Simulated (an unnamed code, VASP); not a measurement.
Two plane-wave programs on LaNbO

```
La Nb O
1.0
     3.27963    0.00000    0.00000
    -1.63982    2.84024    0.00000
     0.00000    0.00000   11.49633
La Nb O
2 2 2
Direct
  0.00000 0.00000 0.72275
  0.00000 0.00000 0.22275
  0.66667 0.33333 0.96704
  0.33333 0.66667 0.46704
  0.33333 0.66667 0.07021
  0.66667 0.33333 0.57021
```

Change from the starting cell: species swapped into the NdAgSn type (P6_3mc, No. 186).

Alike in both runs: functional PBE; k mesh 12 × 12 × 4; occupations gaussian, width 0.1 eV; no spin polarisation.

The unnamed code relaxed the structure, and its values are those at the end. VASP's run is a single point on that final structure, the one shown.

|  | VASP | unnamed code |
| --- | --- | --- |
| version | VASP 6.6.1 | unnamed code |
| potentials or method | VASP PAW PBE potentials, release 64 (La, Nb_sv, O) | scalar-relativistic, plane waves, PAW |
| plane-wave cutoff (eV) | 520 | 420 |
| valence electrons in the cell | 60 | 60 |

The unnamed code gave:

* gap on the k mesh at the Fermi level (eV): none
* pressure (GPa): 0.0
* rms of the force components (eV/Å): 0.001

Task: What did VASP give for the same quantities?

Result: gap on the k mesh at the Fermi level (eV): none; pressure (GPa): -0.2; rms of the force components (eV/Å): 0.004.

A gap of «none» marks a metal or a gap that the smearing closes.

Spin-orbit coupling is off throughout.

Time and hardware:

|  | unnamed code | VASP |
| --- | --- | --- |
| wall time | 241 s | not given |
| run on | 1 thread | 1 core |
| processor | AMD EPYC (Zen 3) | Intel Xeon Platinum 8259CL (Skylake/Cascade Lake) |
| launch command | `dft run input.yaml --threads 1 --pin off --max-ram 2560MiB --backend cpu --events-out ev --progress --plain --runs-dir out` | `mpirun -np 1 vasp_std > vasp.out` |

Each run was timed once on a host shared with other jobs, which can slow it. The unnamed code's time covers its whole relaxation, of 5 steps. The unnamed code was a development build. These times show the scale of the cost.
